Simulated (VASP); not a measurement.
GaAs, 2 atoms in the cell. The cell holds a slab with vacuum, 2 atoms: a = 3.792 Å, b = 3.792 Å, c = 28.000 Å, α = 90.00°, β = 90.00°, γ = 120.00°. 

* Program: VASP 6.6.1
* Task: single point
* Functional: PBE
* Potentials or basis: VASP PAW PBE potentials, release 64 (Ga_d, As)
* Cutoff: 400 eV
* k mesh: 9 × 9 × 1
* Occupations: gaussian, width 0.02 eV
* Spin: no spin polarisation
* Dipole correction: yes
* Further INCAR settings: ALGO = Normal; EDIFF = 1e-06; NBANDS = 16; NELMDL = -8

Potentials or basis: VASP PAW PBE potentials, release 64 (Ga_d, As).

Command:

```sh
$ cat potpaw_PBE.64/Ga_d/POTCAR potpaw_PBE.64/As/POTCAR > POTCAR
$ mpirun -np 1 vasp_std > vasp.out
```

Hardware: 1 thread of Intel Xeon 8481C, with other jobs on the host.

Question: How long does it take, and how much memory?

Answer: Wall time 110 s on 1 thread of Intel Xeon 8481C, on a shared host, peak memory 0.36 GiB. Counts: scf iterations 25, k points 12.
